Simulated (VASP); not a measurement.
# SnO2 in VASP: a series of runs, part 2 of 2

VASP 6.6.1. The steps go on from the part before.

**5. Single point, PBE**

Contents of INCAR:

```
SYSTEM = SnO2
PREC = Accurate
ENCUT = 520
EDIFF = 1E-6
ISMEAR = 0
SIGMA = 0.05
LREAL = .False.
LASPH = .True.
NELM = 80
ALGO = Normal
ISIF = 2
LWAVE = .False.
LCHARG = .False.
GGA = PE
NBANDS = 35
```

Contents of KPOINTS:

```
Automatic mesh
0
Gamma
  6 6 8
  0 0 0
```

Contents of POSCAR:

```
SnO2
1.0
    4.7289933970      0.0000000000      0.0000000000
    0.0000000000      4.7290067813      0.0000000000
    0.0000000000      0.0000000000      3.3746096881
Sn O
2 4
Direct
    0.5000000000      0.5000000000      0.5000000000
    0.0000000000      0.0000000000      0.0000000000
    0.3212190046      0.3212768970      0.0000000000
    0.8212190046      0.1787231030      0.5000000000
    0.1787809954      0.8212768970      0.5000000000
    0.6787809954      0.6787231030      0.0000000000
```

Command:

```sh
> cat potpaw_PBE.64/Sn_d/POTCAR potpaw_PBE.64/O/POTCAR > POTCAR
> mpirun -np 1 vasp_std > vasp.out
```

Wall time 2.4 min (1 thread of Oxide Virtual Turin-like, shared host); peak memory 0.26 GiB.

The run converged. Its results:

```yaml
Free_energy: -36.8222 eV
Pressure: 1.9 GPa
Largest_force: 2.128 eV/Å
Band_gap_on_the_k_mesh: 0.57 eV
```

Forces in eV/Å, atoms in the order of the input:
```
Sn   0.000  0.000  0.000
Sn   0.000  0.000  0.000
O   -1.505 -1.505  0.000
O   -1.505  1.505  0.000
O    1.505 -1.505  0.000
O    1.505  1.505  0.000
```

Stress tensor (GPa, compression positive):
```
 4.52  0.00  0.00
 0.00  4.51  0.00
 0.00  0.00 -3.47
```

Levels at points of the mesh, in eV from the valence-band top:
| k point | band 23 | band 24 | band 25 | band 26 | band 27 | band 28 | band 29 | band 30 |
| --- | --- | --- | --- | --- | --- | --- | --- | --- |
| (0.00, 0.00, 0.00) | -1.30 | -0.58 | -0.58 | 0.00 | 0.57 | 4.60 | 5.81 | 5.81 |
| (0.50, 0.00, 0.00) | -1.26 | -1.26 | -0.60 | -0.60 | 3.72 | 3.72 | 6.19 | 6.19 |
| (0.00, 0.50, 0.00) | -1.26 | -1.26 | -0.61 | -0.61 | 3.72 | 3.72 | 6.19 | 6.19 |
| (0.50, 0.50, 0.00) | -1.38 | -1.38 | -0.68 | -0.68 | 3.62 | 3.62 | 6.72 | 6.72 |
| (0.00, 0.00, 0.50) | -1.45 | -1.45 | -1.24 | -1.24 | 5.81 | 5.81 | 9.46 | 9.46 |
| (0.50, 0.00, 0.50) | -0.93 | -0.93 | -0.44 | -0.44 | 6.16 | 6.16 | 7.66 | 7.66 |
| (0.00, 0.50, 0.50) | -0.93 | -0.93 | -0.44 | -0.44 | 6.16 | 6.16 | 7.66 | 7.66 |
| (0.50, 0.50, 0.50) | -1.03 | -1.03 | -0.65 | -0.65 | 5.07 | 5.07 | 8.17 | 8.17 |

Caveat: the stress differs along the axes, from -3 to 5 GPa; semilocal functionals underestimate gaps, and a narrow one can read as zero; spin-orbit coupling is left out, which moves the levels of the heavy elements; forces of over 1 eV/Å act on the atoms, so gaps and moduli don't describe the material at rest.

**6. Single point, PBE**

Contents of INCAR:

```
SYSTEM = SnO2
PREC     = Accurate       ! precision mode
ENCUT    = 520            ! plane-wave cutoff, eV
EDIFF    = 1E-7           ! SCF threshold, eV
ISMEAR   = 0              ! smearing method
SIGMA    = 0.05           ! smearing width, eV
LREAL    = .False.        ! projectors in reciprocal space
LASPH    = .True.         ! aspherical terms in the spheres
NELM     = 80             ! most SCF steps
ALGO     = Normal         ! electronic algorithm
ISIF     = 2              ! what is computed and relaxed
LWAVE    = .False.        ! write WAVECAR
LCHARG   = .False.        ! write CHGCAR
GGA      = PE             ! functional
NBANDS   = 35             ! bands
```

Contents of KPOINTS:

```
regular mesh
0
Gamma
  6 6 8
  0 0 0
```

Contents of POSCAR:

```
SnO2
1.0
    4.7528685914      0.0000000000      0.0000000000
    0.0000000000      4.7528820433      0.0000000000
    0.0000000000      0.0000000000      3.3407913329
Sn O
2 4
Direct
    0.5000000000      0.5000000000      0.5000000000
    0.0000000000      0.0000000000      0.0000000000
    0.3138957232      0.3139536156      0.0000000000
    0.8138957232      0.1860463844      0.5000000000
    0.1861042768      0.8139536156      0.5000000000
    0.6861042768      0.6860463844      0.0000000000
```

Potentials or basis: VASP PAW PBE potentials, release 64 (Sn_d, O).

Command:

```sh
> cat potpaw_PBE.64/Sn_d/POTCAR potpaw_PBE.64/O/POTCAR > POTCAR
> mpirun -np 1 vasp_std > vasp.out
```

Wall time 3.5 min (1 thread of Oxide Virtual Turin-like, shared host); peak memory 0.26 GiB.

The run converged. Its results:

```
Free energy            : -37.1618 eV
Pressure               : 0.4 GPa
Largest force          : 0.986 eV/Å
Band gap on the k mesh : 0.59 eV
```

Forces on the atoms (eV/Å):
```
Sn   0.000  0.000  0.000
Sn   0.000  0.000  0.000
O   -0.697 -0.697  0.000
O   -0.697  0.697  0.000
O    0.697 -0.697  0.000
O    0.697  0.697  0.000
```

Stress tensor (GPa, compression positive):
```
 2.71  0.00  0.00
 0.00  2.71  0.00
 0.00  0.00 -4.34
```

Levels at points of the mesh, in eV from the valence-band top:
```
           k point  band 23  band 24  band 25  band 26  band 27  band 28  band 29  band 30
(0.00, 0.00, 0.00)    -1.31    -0.65    -0.65     0.00     0.59     5.03     5.84     5.84
(0.50, 0.00, 0.00)    -1.26    -1.26    -0.59    -0.59     3.80     3.80     6.39     6.39
(0.00, 0.50, 0.00)    -1.26    -1.26    -0.59    -0.59     3.81     3.81     6.39     6.39
(0.50, 0.50, 0.00)    -1.39    -1.39    -0.73    -0.73     3.92     3.92     6.87     6.87
(0.00, 0.00, 0.50)    -1.49    -1.49    -1.19    -1.19     5.68     5.68     9.51     9.51
(0.50, 0.00, 0.50)    -0.96    -0.96    -0.59    -0.59     6.00     6.00     7.77     7.77
(0.00, 0.50, 0.50)    -0.96    -0.96    -0.59    -0.59     6.00     6.00     7.77     7.77
(0.50, 0.50, 0.50)    -0.95    -0.95    -0.69    -0.69     4.73     4.73     8.41     8.41
```

Caveat: the stress differs along the axes, from -4 to 3 GPa; semilocal functionals underestimate gaps, and a narrow one can read as zero; spin-orbit coupling is left out, which moves the levels of the heavy elements.

**7. Overview**

```csv
cell,gap on the mesh (eV),pressure (GPa),largest force (eV/Å)
"a = 4.935, b = 4.935, c = 3.098 Å, 6 atoms, atomic positions A",0.12,3.3,3.29
"a = 4.729, b = 4.729, c = 3.375 Å, 6 atoms, atomic positions B",0.40,1.0,2.13
"a = 4.828, b = 4.828, c = 3.238 Å, 6 atoms, atomic positions B",0.33,0.1,1.88
"a = 4.729, b = 4.729, c = 3.375 Å, 6 atoms, atomic positions C",0.57,1.9,2.13
"a = 4.753, b = 4.753, c = 3.341 Å, 6 atoms, atomic positions D",0.59,0.4,0.99
```

Alike in all rows: task single point; level PBE; potentials or basis VASP PAW PBE potentials, release 64 (Sn_d, O); no spin polarisation; k mesh 6 × 6 × 8; cutoff (eV) 520; smearing gaussian 0.05 eV.

Caveats: semilocal functionals underestimate gaps, and a narrow one can read as zero; spin-orbit coupling is left out, which moves the levels of the heavy elements; forces of over 1 eV/Å act on the atoms, so gaps and moduli don't describe the material at rest (at least some runs); the stress differs along the axes, from 1 to 9 GPa (at least some runs); the stress differs along the axes, from -9 to 6 GPa (at least some runs); the stress differs along the axes, from -3 to 5 GPa (at least some runs); the stress differs along the axes, from -4 to 3 GPa (at least some runs).

Absolute energies hang on the potentials; compare differences alone.
